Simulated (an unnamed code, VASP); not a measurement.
## KC: VASP beside the unnamed code

```
K C
1.0
     4.08792    0.00000    0.00000
     0.00000    4.08792    0.00000
     0.00000    0.00000    8.88952
K C
4 4
Direct
  0.00000 0.50000 0.73127
  0.50000 0.00000 0.73127
  0.50000 0.00000 0.26873
  0.00000 0.50000 0.26873
  0.24981 0.74981 0.00000
  0.75019 0.25019 0.00000
  0.25019 0.24981 0.00000
  0.74981 0.75019 0.00000
```

Alike in both runs: functional PBE; k mesh 3 × 3 × 2; occupations gaussian, width 0.2 eV; no spin polarisation.

The unnamed code relaxed the structure, and its values are those at the end. VASP's run is a single point on that final structure, the one shown.

```csv
,VASP,unnamed code
version,VASP 6.6.1,unnamed code
potentials or method,"VASP PAW PBE potentials, release 64 (K_sv, C)","scalar-relativistic, plane waves, PAW"
plane-wave cutoff (eV),600,420
valence electrons in the cell,52,52
```

|  | VASP | unnamed code | unnamed code less VASP |
| --- | --- | --- | --- |
| gap on the k mesh at the Fermi level (eV) | none | none | - |
| pressure (GPa) | 0.7 | 0.5 | -0.23 |
| rms of the force components (eV/Å) | 0.008 | 0.019 | +0.0117 |

A gap of «none» marks a metal or a gap that the smearing closes. The functional is the same, so the differences come from potentials, cutoffs and numerics.

The k mesh is coarse, so the values compare programs but aren't converged.

Cost of the runs:

- unnamed code: 20 s of wall time on 1 thread of an Intel Xeon at 2.3 GHz, started by `dft run input.yaml --threads 1 --pin off --max-ram 2560MiB --backend cpu --events-out ev --progress --plain --runs-dir out`.

Each run was timed once on a host shared with other jobs, which can slow it. The unnamed code's time covers its whole relaxation, of 9 steps. The unnamed code was a development build.
